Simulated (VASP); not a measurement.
Write the native input for VASP 6.6.1 that does the following.

```
Task                   : single point
Functional             : PBE
Potentials or basis    : VASP PAW PBE potentials, release 64 (Hf_pv, Si, O)
Cutoff                 : 520 eV
k mesh                 : 1 × 1 × 1, shifted
Occupations            : fermi-dirac, width 0.01 eV
Spin                   : no spin polarisation
Dipole correction      : no
Further INCAR settings : ALGO = Normal; EDIFF = 1e-06; NBANDS = 99
```

The structure of Hf7SiO15 (a cell with a defect) lies in POSCAR:

```
Hf7SiO15
1.0
   -3.6047748000      3.6047748000      5.2647067900
    3.6047748000     -3.6047748000      5.2647067900
    3.6047748000      3.6047748000     -5.2647067900
Hf Si O
7 1 15
Direct
    0.0033170368      0.0278309121      0.5031271302
   -0.0387417502      0.5022852510     -0.0215110525
    0.4623485415     -0.0390060785     -0.0416634903
    0.0209272804      0.0325313340      0.0097087896
   -0.0310624634      0.5164116811      0.5071739849
    0.4737051581     -0.0209149219      0.4868517723
    0.4839703928      0.5229434238      0.0180266462
    0.4916894540      0.5161785011      0.4928242674
    0.1197982994      0.3628867165      0.7840026512
    0.1296759745      0.8437588625      0.3027087850
    0.5496059810      0.7968291917      0.6821896336
    0.4268193865      0.1596628917      0.7942188233
    0.6010269743      0.4570365647      0.3232218556
    0.9159958375      0.1647235251      0.2599914147
    0.9410727401      0.6900061547      0.8190465879
    0.2150634630      0.3963513481      0.2562295986
    0.1063841038      0.8960334323      0.7149120661
    0.6058079687      0.4280340340      0.6875799842
    0.6727983473      0.8656237077      0.2159269422
    0.3515930835      0.0405223337      0.2036202095
    0.3123054612      0.6234948037      0.7617839261
    0.8288299902      0.1246542398      0.7564724986
    0.8335077090      0.5223559555      0.1852640004
```

The input as run:

INCAR

```
PREC     = Accurate       # precision mode
ENCUT    = 520            # plane-wave cutoff, eV
EDIFF    = 1E-6           # SCF threshold, eV
ISMEAR   = -1             # smearing method
SIGMA    = 0.01           # smearing width, eV
LREAL    = F              # projectors in reciprocal space
LASPH    = T              # aspherical terms in the spheres
NELM     = 120            # most SCF steps
ALGO     = Normal         # electronic algorithm
ISIF     = 2              # what is computed and relaxed
LWAVE    = F              # write WAVECAR
LCHARG   = F              # write CHGCAR
GGA      = PE             # functional
NBANDS   = 99             # bands
GGA_COMPAT= F
```

KPOINTS

```
Automatic mesh
0
Gamma
  1 1 1
  0.25 0.25 0.25
```

Potentials or basis: VASP PAW PBE potentials, release 64 (Hf_pv, Si, O).

Launch:

```bash
$ cat potpaw_PBE.64/Hf_pv/POTCAR potpaw_PBE.64/Si/POTCAR potpaw_PBE.64/O/POTCAR > POTCAR
$ mpirun -np 1 vasp_std > vasp.out
```

It gave:

* Pressure: -6.9 GPa
* Largest force: 0.711 eV/Å

Caveat: the k points lie up to 1.06 Å⁻¹ apart, too coarse for converged energies, forces and pressures.

It took 89 s on 1 thread of Intel(R) Xeon(R) Processor (Emerald Rapids), on a shared host, peak memory 0.43 GiB.
